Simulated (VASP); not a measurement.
# AgS (Fm-3m) in VASP: vibrations by perturbation theory with PBE

Aim: the vibrations by perturbation theory of AgS with PBE.

Everything below comes from runs of VASP 6.6.1. Logs are shortened: lines on timing, memory, paths and dates and some standing lists are left out, and cuts for length are marked.

### Step 1. The cell of the first run

Symmetry: Fm-3m, No. 225, cubic system. The conventional cell has a = 5.288 Å, b = 5.288 Å, c = 5.288 Å, α = 90.00°, β = 90.00°, γ = 90.00°. Within 3.5 Å of Ag (site symmetry m-3m) lie 6 S at 2.64 Å. Within 3.5 Å of S (site symmetry m-3m) lie 6 Ag at 2.64 Å.

### Step 2. Vibrations by perturbation theory, PBE

File INCAR:

```
SYSTEM = AgS
  ALGO = Normal
  EDIFF = 1E-8
  ENCUT = 520
  GGA = PE
  IBRION = 8
  ISIF = 2
  ISMEAR = -1
  LASPH = .TRUE.
  LCHARG = .TRUE.
  LREAL = .FALSE.
  LWAVE = .FALSE.
  NBANDS = 16
  NELM = 100
  NSW = 1
  PREC = Accurate
  SIGMA = 0.15
```

File KPOINTS:

```
k-points
0
G
  18 18 18
  0 0 0
```

File POSCAR:

```
AgS
1.0
    0.0000000000      2.6440023696      2.6440023696
    2.6440023696      0.0000000000      2.6440023696
    2.6440023696      2.6440023696      0.0000000000
Ag S
1 1
Direct
    0.0000000000      0.0000000000      0.0000000000
    0.5000000000      0.5000000000      0.5000000000
```

Potentials or basis: VASP PAW PBE potentials, release 64 (Ag, S).

Started as:

```bash
$ cat potpaw_PBE.64/Ag/POTCAR potpaw_PBE.64/S/POTCAR > POTCAR
$ mpirun -np 1 vasp_std > vasp.out
```

OUTCAR:

```text
SYSTEM = AgS
   EDIFF = 1E-8
   ENCUT = 520
   GGA = PE
   IBRION = 8
   ISIF = 2
   ISMEAR = -1
   LASPH = .TRUE.
   LREAL = .FALSE.
   NELM = 100
   NSW = 1
   PREC = Accurate

 ion  position               nearest neighbor table
   1  0.000  0.000  0.000-   2 2.64   2 2.64   2 2.64   2 2.64   2 2.64   2 2.64
   2  0.500  0.500  0.500-   1 2.64   1 2.64   1 2.64   1 2.64   1 2.64   1 2.64

  LATTYP: Found a face centered cubic cell.
 ALAT       =     5.2880047392

  Lattice vectors:

 A1 = (   0.0000000000,   2.6440023696,   2.6440023696)
 A2 = (   2.6440023696,   0.0000000000,   2.6440023696)
 A3 = (   2.6440023696,   2.6440023696,   0.0000000000)

Analysis of symmetry for initial positions (statically):
=====================================================================
 Subroutine PRICEL returns:
 Original cell was already a primitive cell.

 Routine SETGRP: Setting up the symmetry group for a
 face centered cubic supercell.

 Subroutine GETGRP returns: Found 48 space group operations
 (whereof 48 operations were pure point group operations)
 out of a pool of 48 trial point group operations.

The static configuration has the point symmetry O_h .

Analysis of symmetry for dynamics (positions and initial velocities):
=====================================================================
 Subroutine PRICEL returns:
 Original cell was already a primitive cell.

 Routine SETGRP: Setting up the symmetry group for a
 face centered cubic supercell.

 Subroutine GETGRP returns: Found 48 space group operations
 (whereof 48 operations were pure point group operations)
 out of a pool of 48 trial point group operations.

The dynamic configuration has the point symmetry O_h .

 Subroutine INISYM returns: Found 48 space group operations
 (whereof 48 operations are pure point group operations),
 and found     1 'primitive' translations

----------------------------------------------------------------------------------------

                                     Primitive cell

  volume of cell :      36.9671

  direct lattice vectors                    reciprocal lattice vectors
     0.000000000  2.644002370  2.644002370    -0.189107244  0.189107244  0.189107244
     2.644002370  0.000000000  2.644002370     0.189107244 -0.189107244  0.189107244
     2.644002370  2.644002370  0.000000000     0.189107244  0.189107244 -0.189107244

  length of vectors
     3.739184010  3.739184010  3.739184010     0.327543354  0.327543354  0.327543354

  position of ions in fractional coordinates (direct lattice)
     0.000000000  0.000000000  0.000000000
     0.500000000  0.500000000  0.500000000

  ion indices of the primitive-cell ions
   primitive index   ion index
                 1           1
                 2           2

----------------------------------------------------------------------------------------

 KPOINTS: k-points

Automatic generation of k-mesh.
 Grid dimensions read from file:
 generate k-points for:   18   18   18

 Generating k-lattice:

  Cartesian coordinates                     Fractional coordinates (reciprocal lattice)
    -0.010505958  0.010505958  0.010505958     0.055555556  0.000000000  0.000000000
     0.010505958 -0.010505958  0.010505958     0.000000000  0.055555556  0.000000000
     0.010505958  0.010505958 -0.010505958     0.000000000  0.000000000  0.055555556

[... 70 lines left out ...]
   EFERMI =   0.00;   METHOD = LEGACY
   ISMEAR =    -1;   SIGMA  =   0.15  broadening in eV -4-tet -1-fermi 0-gaus
   EFERMI_NEDOS =   21; number of points for ismear=-14 and -15
   IALGO  =     38    algorithm
   IMIX   =      4    mixing-type and parameters
     AMIX     =   0.40;   BMIX     =  1.00
     AMIX_MAG =   1.60;   BMIX_MAG =  1.00
  volume/ion in A,a.u.               =      18.48       124.73
  Fermi-wavevector in a.u.,A,eV,Ry     =   1.263628  2.387911 21.725186  1.596756
  Thomas-Fermi vector in A             =   2.396975
   LORBIT       =      0    0 simple, 1 ext, 2 COOP (PROOUT), +10 PAW based schemes
   GGA     = PE    functional components
   LHFCALC =     F    Hartree Fock is set to
   AEXX    =    0.0000 exact exchange contribution
   IVDW    =     0    specifies the selected vdW correction
   LEPSILON=     F    determine dielectric tensor
   LRPA    =     F    only Hartree local field effects (RPA)
 non-spin polarized calculation
  energy-cutoff  :      520.00
  volume of cell :       36.97
 maximum number of plane-waves:      1018
   NGX = 13   NGY = 13   NGZ = 13

--------------------------------------- Ionic step        1  -------------------------------------------

 number of electron      16.9999997 magnetization

 Free energy of the ion-electron system (eV)
  ---------------------------------------------------
  ext. energy  EPLUGINS =         0.00000000
  ---------------------------------------------------
  free energy    TOTEN  =        -6.72836226 eV

  energy without entropy =       -6.64557228  energy(sigma->0) =       -6.68696727

 E-fermi :   6.0692     XC(G=0): -10.8944

 val. band max:        6.0684750950   @ k =   0.2778   0.1111   0.0000
 cond. band min:       6.0783834125   @ k =  -0.4444   0.2222   0.0556
 fundamental gap:      0.0099083175
 Fermi energy:         6.0691633489

 k-point     1 :       0.0000    0.0000    0.0000
  band No.  band energies     occupation
      1      -7.3996      2.00000
      2       2.0297      2.00000
      3       2.0297      2.00000
      4       2.0605      2.00000
      5       2.0605      2.00000
      6       2.0605      2.00000
[... 433 lines left out ...]
      3       1.3138      2.00000
      4       1.5545      2.00000
      5       2.2506      2.00000
      6       2.3107      2.00000
[... 8 lines left out ...]
     15      18.5581      0.00000
     16      19.1022      0.00000

 [... further k-points ...]
[... 5 lines left out ...]
  --------------------------------------------------------------------------------------
  -------------------------------------------------------------------------------------
  Total       -0.0340368     -0.0340368     -0.0340368     -0.0000000      0.0000000     -0.0000000
  in kB       -1.4751761     -1.4751761     -1.4751761     -0.0000000      0.0000000     -0.0000000
  external PRESSURE =      -1.4751761 kB  Pullay stress =       0.0000000 kB

 VOLUME and BASIS-vectors are now :
 -----------------------------------------------------------------------------
  energy-cutoff  :      520.00
  volume of cell :       36.97
      direct lattice vectors                 reciprocal lattice vectors
     0.000000000  2.644002370  2.644002370    -0.189107244  0.189107244  0.189107244
     2.644002370  0.000000000  2.644002370     0.189107244 -0.189107244  0.189107244
     2.644002370  2.644002370  0.000000000     0.189107244  0.189107244 -0.189107244

 POSITION                                       TOTAL-FORCE (eV/Angst)
 -----------------------------------------------------------------------------------
      0.00000      0.00000      0.00000        -0.000000     -0.000000     -0.000000
      2.64400      2.64400      2.64400         0.000000      0.000000      0.000000
 -----------------------------------------------------------------------------------
    total drift:                                0.000000      0.000000      0.000000

  FREE ENERGIE OF THE ION-ELECTRON SYSTEM (eV)
  ---------------------------------------------------
  free  energy   TOTEN  =        -6.7283622620 eV

  energy  without entropy=       -6.6455722765  energy(sigma->0) =       -6.68696727

[... ionic steps 2 to 3 ...]

--------------------------------------- Ionic step        4  -------------------------------------------

------------------------ aborting loop because EDIFF is reached ----------------------------------------

[... ionic steps 5 to 6 ...]

--------------------------------------- Ionic step        7  -------------------------------------------

 Free energy of the ion-electron system (eV)
  ---------------------------------------------------
  ---------------------------------------------------
  free energy    TOTEN  =        -0.10057647 eV

  energy without entropy =       -0.10057647

------------------------ aborting loop because EDIFF is reached ----------------------------------------

 INTERNAL STRAIN TENSOR  FOR ION    2  DIRECTION 1   (eV/Angst):
 -----------------------------------------------------------------------------
    -0.01690  0.00000  0.00000
     0.00000  0.01579  0.00000
    -0.00000  0.00000  0.01579

 INTERNAL STRAIN TENSOR FOR ION    2 for displacements in x,y,z  (eV/Angst):
          X           Y           Z          XY          YZ          ZX
  --------------------------------------------------------------------------------
  x     0.00000     0.00000     0.00000     0.00000     0.00000     0.00000
  y     0.00000     0.00000     0.00000     0.00000     0.00000     0.00000
  z     0.00000     0.00000     0.00000     0.00000     0.00000     0.00000

 SECOND DERIVATIVES (NOT SYMMETRIZED)
 ------------------------------------
               1X          1Y          1Z          2X          2Y          2Z
  1X    -4.074447    0.000000    0.000000    4.074447    0.000000    0.000000
  1Y     0.000000   -4.074447    0.000000    0.000000    4.074447    0.000000
  1Z     0.000000    0.000000   -4.074447    0.000000    0.000000    4.074447
  2X     4.082382    0.000000    0.000000   -4.082382    0.000000    0.000000
  2Y     0.000000    4.082382    0.000000    0.000000   -4.082382    0.000000
  2Z     0.000000    0.000000    4.082382    0.000000    0.000000   -4.082382

 Eigenvectors and eigenvalues of the dynamical matrix
 ----------------------------------------------------

   1 f  =    6.351902 THz    39.910177 2PiTHz  211.876640 cm-1    26.269344 meV
             X         Y         Z           dx          dy          dz
      0.000000  0.000000  0.000000     0.000000    0.478338    0.000000
      2.644002  2.644002  2.644002     0.000000   -0.878176    0.000000
[... 21 lines left out ...]
   6 f/i=    0.002596 THz     0.016309 2PiTHz    0.086582 cm-1     0.010735 meV
             X         Y         Z           dx          dy          dz
      0.000000  0.000000  0.000000     0.000000    0.000000    0.878176
      2.644002  2.644002  2.644002     0.000000    0.000000    0.478338

--------------------------------------------------------------------------------------------------------

 ELASTIC MODULI CONTR FROM IONIC RELAXATION (kBar)
 Direction    XX          YY          ZZ          XY          YZ          ZX
 --------------------------------------------------------------------------------
 XX           0.0000      0.0000      0.0000      0.0000      0.0000      0.0000
 YY           0.0000      0.0000      0.0000      0.0000      0.0000      0.0000
 ZZ           0.0000      0.0000      0.0000      0.0000      0.0000      0.0000
 XY           0.0000      0.0000      0.0000      0.0000      0.0000      0.0000
 YZ           0.0000      0.0000      0.0000      0.0000      0.0000      0.0000
 ZX           0.0000      0.0000      0.0000      0.0000      0.0000      0.0000
 --------------------------------------------------------------------------------
```

Wall time 5.7 min (1 thread of Intel Xeon 6975P-C (Granite Rapids), shared host); peak memory 0.66 GiB.

Results:

* Highest phonon frequency at Γ, LO-TO splitting left out: 212 cm⁻¹

Phonon frequencies in cm⁻¹ (negative: imaginary):
```tsv
q point	frequencies
(0.000, 0.000, 0.000)	0 0 0 212 212 212
```
